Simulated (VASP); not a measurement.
C2H2, 4 atoms in the cell. The cell holds a molecule in a box, 4 atoms: a = 12.705 Å, b = 13.205 Å, c = 13.705 Å, α = 90.00°, β = 90.00°, γ = 90.00°. 

```yaml
Program: VASP 6.6.1
Task: single point
Functional: r2SCAN
Potentials_or_basis: VASP PAW PBE potentials, release 64 (C, H)
Cutoff: 580 eV
k_mesh: 1 × 1 × 1
Occupations: gaussian, width 0.005 eV
Spin: no spin polarisation
Dipole_correction: no
Further_INCAR_settings: ALGO = Normal; EDIFF = 1e-06; NBANDS = 13
```

Potentials or basis: VASP PAW PBE potentials, release 64 (C, H).

The run is started by

```bash
$ cat potpaw_PBE.64/C/POTCAR potpaw_PBE.64/H/POTCAR > POTCAR
$ cp INCAR.step1 INCAR
$ mpirun -np 1 vasp_gam > vasp.out
$ cp INCAR.step2 INCAR
$ mpirun -np 1 vasp_gam > vasp.out
```

Hardware: 1 thread of Intel(R) Xeon(R) Processor (Emerald Rapids), with other jobs on the host.

Task: Estimate the wall time of this run.

Result: It took 14 min on 1 thread of Intel(R) Xeon(R) Processor (Emerald Rapids), with other jobs on the host, peak memory 2.1 GiB. Counts: k points 1.
